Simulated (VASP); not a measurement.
# NbI (Fm-3m) in VASP: notebook

The runs below take NbI through single point, relaxation of cell and atoms, with PBE.

Everything below comes from runs of VASP 6.6.1. Logs are shortened: lines on timing, memory, paths and dates and some standing lists are left out, and cuts for length are marked.

## Step 1: The cell of the first run

Symmetry: Fm-3m, No. 225, cubic system. The conventional cell has a = 5.763 Å, b = 5.763 Å, c = 5.763 Å, α = 90.00°, β = 90.00°, γ = 90.00°. Within 3.8 Å of Nb (site symmetry m-3m) lie 6 I at 2.88 Å. I (site symmetry m-3m) has 6 Nb at 2.88 Å within 3.8 Å.

## Step 2: Single point, PBE

INCAR

```
SYSTEM = NbI
ALGO = Normal
EDIFF = 1E-6
ENCUT = 500
GGA = PE
GGA_COMPAT = .False.
ISIF = 2
ISMEAR = -1
LASPH = .True.
LCHARG = .False.
LREAL = .False.
LWAVE = .False.
NBANDS = 17
NELM = 120
PREC = Accurate
SIGMA = 0.0149
```

KPOINTS

```
k-points
0
Gamma
  5 5 5
  0 0 0
```

POSCAR

```
NbI
1.0
    0.0000000000      2.8814302023      2.8814302023
    2.8814302023      0.0000000000      2.8814302023
    2.8814302023      2.8814302023      0.0000000000
Nb I
1 1
Direct
    0.0000000000      0.0000000000      0.0000000000
    0.5000000000      0.5000000000      0.5000000000
```

Potentials or basis: VASP PAW PBE potentials, release 64 (Nb_sv, I).

Launch:

```
$ cat potpaw_PBE.64/Nb_sv/POTCAR potpaw_PBE.64/I/POTCAR > POTCAR
$ mpirun -np 1 vasp_std > vasp.out
```

OUTCAR:

```text
SYSTEM = NbI
   EDIFF = 1E-6
   ENCUT = 500
   GGA = PE
   ISIF = 2
   ISMEAR = -1
   LASPH = .True.
   LREAL = .False.
   NELM = 120
   PREC = Accurate

 ion  position               nearest neighbor table
   1  0.000  0.000  0.000-   2 2.88   2 2.88   2 2.88   2 2.88   2 2.88   2 2.88
   2  0.500  0.500  0.500-   1 2.88   1 2.88   1 2.88   1 2.88   1 2.88   1 2.88

  LATTYP: Found a face centered cubic cell.
 ALAT       =     5.7628604046

  Lattice vectors:

 A1 = (   0.0000000000,   2.8814302023,   2.8814302023)
 A2 = (   2.8814302023,   0.0000000000,   2.8814302023)
 A3 = (   2.8814302023,   2.8814302023,   0.0000000000)

Analysis of symmetry for initial positions (statically):
=====================================================================
 Subroutine PRICEL returns:
 Original cell was already a primitive cell.

 Routine SETGRP: Setting up the symmetry group for a
 face centered cubic supercell.

 Subroutine GETGRP returns: Found 48 space group operations
 (whereof 48 operations were pure point group operations)
 out of a pool of 48 trial point group operations.

The static configuration has the point symmetry O_h .

Analysis of symmetry for dynamics (positions and initial velocities):
=====================================================================
 Subroutine PRICEL returns:
 Original cell was already a primitive cell.

 Routine SETGRP: Setting up the symmetry group for a
 face centered cubic supercell.

 Subroutine GETGRP returns: Found 48 space group operations
 (whereof 48 operations were pure point group operations)
 out of a pool of 48 trial point group operations.

The dynamic configuration has the point symmetry O_h .

 Subroutine INISYM returns: Found 48 space group operations
 (whereof 48 operations are pure point group operations),
 and found     1 'primitive' translations

----------------------------------------------------------------------------------------

                                     Primitive cell

  volume of cell :      47.8470

  direct lattice vectors                    reciprocal lattice vectors
     0.000000000  2.881430202  2.881430202    -0.173524939  0.173524939  0.173524939
     2.881430202  0.000000000  2.881430202     0.173524939 -0.173524939  0.173524939
     2.881430202  2.881430202  0.000000000     0.173524939  0.173524939 -0.173524939

  length of vectors
     4.074957671  4.074957671  4.074957671     0.300554011  0.300554011  0.300554011

  position of ions in fractional coordinates (direct lattice)
     0.000000000  0.000000000  0.000000000
     0.500000000  0.500000000  0.500000000

  ion indices of the primitive-cell ions
   primitive index   ion index
                 1           1
                 2           2

----------------------------------------------------------------------------------------

 KPOINTS: k-points

Automatic generation of k-mesh.
 Grid dimensions read from file:
 generate k-points for:    5    5    5

 Generating k-lattice:

  Cartesian coordinates                     Fractional coordinates (reciprocal lattice)
    -0.034704988  0.034704988  0.034704988     0.200000000  0.000000000  0.000000000
     0.034704988 -0.034704988  0.034704988     0.000000000  0.200000000  0.000000000
     0.034704988  0.034704988 -0.034704988     0.000000000  0.000000000  0.200000000

  Length of vectors
     0.060110802  0.060110802  0.060110802

  Shift w.r.t. Gamma in fractional coordinates (k-lattice)
     0.000000000  0.000000000  0.000000000

 Subroutine IBZKPT returns following result:
 ===========================================

 Found     10 irreducible k-points:

 Following reciprocal coordinates:
            Coordinates               Weight
  0.000000  0.000000  0.000000      1.000000
  0.200000  0.000000  0.000000      8.000000
  0.400000  0.000000  0.000000      8.000000
  0.200000  0.200000  0.000000      6.000000
  0.400000  0.200000  0.000000     24.000000
 -0.400000  0.200000  0.000000     24.000000
 -0.200000  0.200000  0.000000     12.000000
  0.400000  0.400000  0.000000      6.000000
 -0.400000  0.400000  0.000000     12.000000
 -0.400000  0.400000  0.200000     24.000000
   k-points           NKPTS =     10   k-points in BZ     NKDIM =     10   number of bands    NBANDS=     17
   number of dos      NEDOS =    301   number of ions     NIONS =      2
   total plane-waves  NPLWV =  27000
   dimension x,y,z NGX =    30 NGY =   30 NGZ =   30
   dimension x,y,z NGXF=    60 NGYF=   60 NGZF=   60
   ions per type =               1   1
   NGX,Y,Z   is equivalent  to a cutoff of  12.24, 12.24, 12.24 a.u.
   NGXF,Y,Z  is equivalent  to a cutoff of  24.48, 24.48, 24.48 a.u.
 SYSTEM =  NbI
   PREC   = accura    normal or accurate (medium, high low for compatibility)
   ISTART =      0    job   : 0-new  1-cont  2-samecut
   ICHARG =      2    charge: 1-file 2-atom 10-const
   ISPIN  =      1    spin polarized calculation?
   LNONCOLLINEAR =      F non collinear calculations
   LSORBIT =      F    spin-orbit coupling
   LASPH  =      T    aspherical Exc in radial PAW
   ENCUT  =  500.0 eV  36.75 Ry    6.06 a.u.   7.43  7.43  7.43*2*pi/ulx,y,z
   NELM   =    120;   NELMIN=  2; NELMDL= -5     # of ELM steps
   EDIFF  = 0.1E-05   stopping-criterion for ELM
   LREAL  =      F    real-space projection
   EDIFFG = 0.1E-04   stopping-criterion for IOM
   NSW    =      0    number of steps for IOM
   IBRION =     -1    ionic relax: 0-MD 1-quasi-New 2-CG
   NFREE  =      0    steps in history (QN), initial steepest desc. (CG)
   ISIF   =      2    stress and relaxation
   ISYM   =      2    0-nonsym 1-usesym 2-fastsym
   POTIM  = 0.5000    time-step for ionic-motion
   TEBEG  =    0.0;   TEEND  =   0.0 temperature during run
   PSTRESS=    0.0 pullay stress
   NELECT =      20.0000    total number of electrons
   NUPDOWN=      -1.0000    fix difference up-down
   EMIN   =  10.00;   EMAX   =-10.00  energy-range for DOS
   EFERMI =   0.00;   METHOD = LEGACY
   ISMEAR =    -1;   SIGMA  =   0.01  broadening in eV -4-tet -1-fermi 0-gaus
   EFERMI_NEDOS =   21; number of points for ismear=-14 and -15
   IALGO  =     38    algorithm
   IMIX   =      4    mixing-type and parameters
     AMIX     =   0.40;   BMIX     =  1.00
     AMIX_MAG =   1.60;   BMIX_MAG =  1.00
  volume/ion in A,a.u.               =      23.92       161.44
  Fermi-wavevector in a.u.,A,eV,Ry     =   1.224053  2.313124 20.385672  1.498305
  Thomas-Fermi vector in A             =   2.359141
   LORBIT       =      0    0 simple, 1 ext, 2 COOP (PROOUT), +10 PAW based schemes
   GGA     = PE    functional components
   LHFCALC =     F    Hartree Fock is set to
   AEXX    =    0.0000 exact exchange contribution
   IVDW    =     0    specifies the selected vdW correction
   LEPSILON=     F    determine dielectric tensor
   LRPA    =     F    only Hartree local field effects (RPA)
 non-spin polarized calculation
  energy-cutoff  :      500.00
  volume of cell :       47.85
 maximum number of plane-waves:      1243
 NGX is ok and might be reduce to    30

 number of electron      20.0000002 magnetization

 Free energy of the ion-electron system (eV)
  ---------------------------------------------------
  ext. energy  EPLUGINS =         0.00000000
  ---------------------------------------------------
  free energy    TOTEN  =        -9.19477146 eV

  energy without entropy =       -9.18962088  energy(sigma->0) =       -9.19219617

 E-fermi :  10.4607     XC(G=0): -10.8595

 val. band max:       10.4353985579   @ k =   0.4000   0.2000   0.0000
 cond. band min:      10.5391562797   @ k =  -0.4000   0.2000   0.0000
 fundamental gap:      0.1037577218
 Fermi energy:        10.4606595752

 k-point     1 :       0.0000    0.0000    0.0000
  band No.  band energies     occupation
      1     -44.9394      2.00000
      2     -21.0675      2.00000
      3     -21.0675      2.00000
      4     -21.0675      2.00000
      5      -5.7788      2.00000
      6       6.5645      2.00000
[... 9 lines left out ...]
     16      19.8113      0.00000
     17      19.8113      0.00000

 k-point     2 :       0.2000    0.0000    0.0000
  band No.  band energies     occupation
      1     -44.9382      2.00000
      2     -21.0931      2.00000
      3     -21.0686      2.00000
      4     -21.0686      2.00000
      5      -5.4696      2.00000
      6       4.6570      2.00000
[... 9 lines left out ...]
     16      17.9473      0.00000
     17      17.9473      0.00000

 k-point     3 :       0.4000    0.0000    0.0000
  band No.  band energies     occupation
      1     -44.9362      2.00000
      2     -21.1340      2.00000
      3     -21.0705      2.00000
      4     -21.0705      2.00000
      5      -4.8797      2.00000
      6       2.6991      2.00000
[... 9 lines left out ...]
     16      15.3430      0.00000
     17      18.0617      0.00000

 k-point     4 :       0.2000    0.2000    0.0000
  band No.  band energies     occupation
      1     -44.9377      2.00000
      2     -21.0883      2.00000
      3     -21.0756      2.00000
      4     -21.0756      2.00000
      5      -5.4117      2.00000
      6       4.2218      2.00000
[... 9 lines left out ...]
     16      17.2342      0.00000
     17      17.8664      0.00000

 k-point     5 :       0.4000    0.2000    0.0000
  band No.  band energies     occupation
      1     -44.9360      2.00000
      2     -21.1183      2.00000
      3     -21.0804      2.00000
      4     -21.0793      2.00000
      5      -5.0027      2.00000
      6       3.2845      2.00000
[... 9 lines left out ...]
     16      17.0664      0.00000
     17      17.5807      0.00000

 k-point     6 :      -0.4000    0.2000    0.0000
  band No.  band energies     occupation
      1     -44.9353      2.00000
      2     -21.1291      2.00000
      3     -21.0889      2.00000
      4     -21.0747      2.00000
      5      -4.7874      2.00000
      6       2.8785      2.00000
[... 9 lines left out ...]
     16      16.5041      0.00000
     17      17.2046      0.00000

 k-point     7 :      -0.2000    0.2000    0.0000
  band No.  band energies     occupation
      1     -44.9367      2.00000
      2     -21.1106      2.00000
      3     -21.0848      2.00000
      4     -21.0681      2.00000
      5      -5.1060      2.00000
      6       3.5040      2.00000
[... 9 lines left out ...]
     16      16.4842      0.00000
     17      16.7878      0.00000

 k-point     8 :       0.4000    0.4000    0.0000
  band No.  band energies     occupation
      1     -44.9350      2.00000
      2     -21.1195      2.00000
      3     -21.0888      2.00000
      4     -21.0888      2.00000
      5      -4.9880      2.00000
      6       3.4281      2.00000
[... 9 lines left out ...]
     16      18.3847      0.00000
     17      18.9243      0.00000

 k-point     9 :      -0.4000    0.4000    0.0000
  band No.  band energies     occupation
      1     -44.9346      2.00000
      2     -21.1182      2.00000
      3     -21.1022      2.00000
      4     -21.0860      2.00000
      5      -4.8615      2.00000
      6       3.6832      2.00000
[... 9 lines left out ...]
     16      17.2466      0.00000
     17      19.6716      0.00000

 k-point    10 :      -0.4000    0.4000    0.2000
  band No.  band energies     occupation
      1     -44.9349      2.00000
      2     -21.1165      2.00000
      3     -21.1000      2.00000
      4     -21.0847      2.00000
      5      -4.8342      2.00000
      6       3.4553      2.00000
[... 9 lines left out ...]
     16      16.6700      0.00000
     17      18.3224      0.00000

------------------------ aborting loop because EDIFF is reached ----------------------------------------

  FORCE on cell =-STRESS in cart. coord.  units (eV):
  Direction    XX          YY          ZZ          XY          YZ          ZX
  --------------------------------------------------------------------------------------
  -------------------------------------------------------------------------------------
  Total       -0.0610892     -0.0610892     -0.0610892      0.0000000     -0.0000000      0.0000000
  in kB       -2.0455994     -2.0455994     -2.0455994      0.0000000     -0.0000000      0.0000000
  external PRESSURE =      -2.0455994 kB  Pullay stress =       0.0000000 kB

 VOLUME and BASIS-vectors are now :
 -----------------------------------------------------------------------------
  energy-cutoff  :      500.00
  volume of cell :       47.85
      direct lattice vectors                 reciprocal lattice vectors
     0.000000000  2.881430202  2.881430202    -0.173524939  0.173524939  0.173524939
     2.881430202  0.000000000  2.881430202     0.173524939 -0.173524939  0.173524939
     2.881430202  2.881430202  0.000000000     0.173524939  0.173524939 -0.173524939

 POSITION                                       TOTAL-FORCE (eV/Angst)
 -----------------------------------------------------------------------------------
      0.00000      0.00000      0.00000         0.000000     -0.000000     -0.000000
      2.88143      2.88143      2.88143        -0.000000      0.000000      0.000000
 -----------------------------------------------------------------------------------
    total drift:                               -0.000000      0.000000      0.000000

  FREE ENERGIE OF THE ION-ELECTRON SYSTEM (eV)
  ---------------------------------------------------
  free  energy   TOTEN  =        -9.1947714621 eV

  energy  without entropy=       -9.1896208836  energy(sigma->0) =       -9.19219617
```

Run time: 12 s. Hardware: 1 thread of Intel Xeon 8481C, shared host; peak memory 0.17 GiB.

What came out:

* Free energy: -9.1948 eV
* Pressure: -0.2 GPa
* Band gap on the k mesh: zero (bands 10 and 11 overlap by 2.00 eV)

Caveat: the k points lie up to 0.38 Å⁻¹ apart, too coarse for converged energies and pressures of a metal; spin-orbit coupling is left out, which moves the levels of the heavy elements.

(Continued in part 2 of 3.)

The gap in the log of VASP goes by the Fermi energy; the results here count the filled bands.